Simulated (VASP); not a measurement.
Ni2H, 3 atoms in the cell. The structure is trigonal, space group P3m1 (No. 156). The conventional cell has a = 2.516 Å, b = 2.516 Å, c = 4.184 Å, α = 90.00°, β = 90.00°, γ = 120.00°. Ni (site symmetry 3m) has 3 H at 1.82 Å and 12 Ni at 2.48 to 2.61 Å within 2.7 Å. Within 2.7 Å of Ni (site symmetry 3m) lie 3 H at 1.80 Å and 12 Ni at 2.48 to 2.61 Å. H (site symmetry 3m) has 6 Ni at 1.80 to 1.82 Å within 2.4 Å. 

```yaml
Program: VASP 6.6.1
Task: single point
Functional: PBEsol
Potentials_or_basis: VASP PAW PBE potentials, release 64 (Ni, H)
Cutoff: 600 eV
k_mesh: 10 × 10 × 6
Occupations: gaussian, width 0.02 eV
Spin: collinear spin, zero start
Starting_moments: "[0.0, 0.0, 0.0] μB"
Fixed_moment: 0 μB
Dipole_correction: no
Further_INCAR_settings: ALGO = Normal; EDIFF = 1e-06; NBANDS = 22
```

Potentials or basis: VASP PAW PBE potentials, release 64 (Ni, H).

Command:

```console
$ cat potpaw_PBE.64/Ni/POTCAR potpaw_PBE.64/H/POTCAR > POTCAR
$ mpirun -np 1 vasp_std > vasp.out
```

Hardware: 1 thread of Intel Xeon 8259CL, with other jobs on the host.

**Question.** How long does it take, and how much memory?

**Answer.** It took 2.2 min on 1 thread of Intel Xeon 8259CL (shared host), peak memory 0.2 GiB. Counts: scf iterations 14, k points 72.
